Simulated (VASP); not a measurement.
Input of a VASP 6.6.1 run:

File INCAR:

```
SYSTEM = Fe3Co
ALGO = Normal ; EDIFF = 1E-6
ENCUT = 600 ; GGA = PE
GGA_COMPAT = .FALSE. ; ISIF = 2
ISMEAR = 0 ; ISPIN = 2
LASPH = .TRUE. ; LCHARG = .FALSE.
LMAXMIX = 4 ; LORBIT = 11
LREAL = .FALSE. ; LWAVE = .FALSE.
MAGMOM = 4 -4 -4 -3 ; NBANDS = 28
NELM = 200 ; PREC = Accurate
SIGMA = 0.1
```

Contents of KPOINTS:

```
k-points
0
G
  6 6 2
  0 0 0
```

File POSCAR:

```
Fe3Co
1.0
    2.4717456500      0.0000000000      0.0000000000
   -1.2358728300      2.1405945300      0.0000000000
    0.0000000000      0.0000000000      8.4016353700
Fe Co
3 1
Direct
    0.3333333300      0.6666666700      0.0000000000
    0.6666666700      0.3333333300      0.2500000000
    0.6666666700      0.3333333300      0.7500000000
    0.3333333300      0.6666666700      0.5000000000
```

Potentials or basis: VASP PAW PBE potentials, release 64 (Fe, Co).

Launch:

```bash
$ cat potpaw_PBE.64/Fe/POTCAR potpaw_PBE.64/Co/POTCAR > POTCAR
$ mpirun -np 1 vasp_std > vasp.out
```

(1) Estimate the site moments.

(2) Estimate the pressure.

(3) Predict the net moment.

Results:

(1) Fe +2.04, -1.71 (each value once); Co -1.44 μB.

(2) -3.9 GPa.

(3) -2.81 μB per cell.

Caveat: the k points lie up to 0.49 Å⁻¹ apart.

Cost: the PBE single point behind this (4 atoms in its input) took 41 s of wall time on one MPI rank of Intel Xeon (Emerald Rapids). The host was shared, so the time is rough.
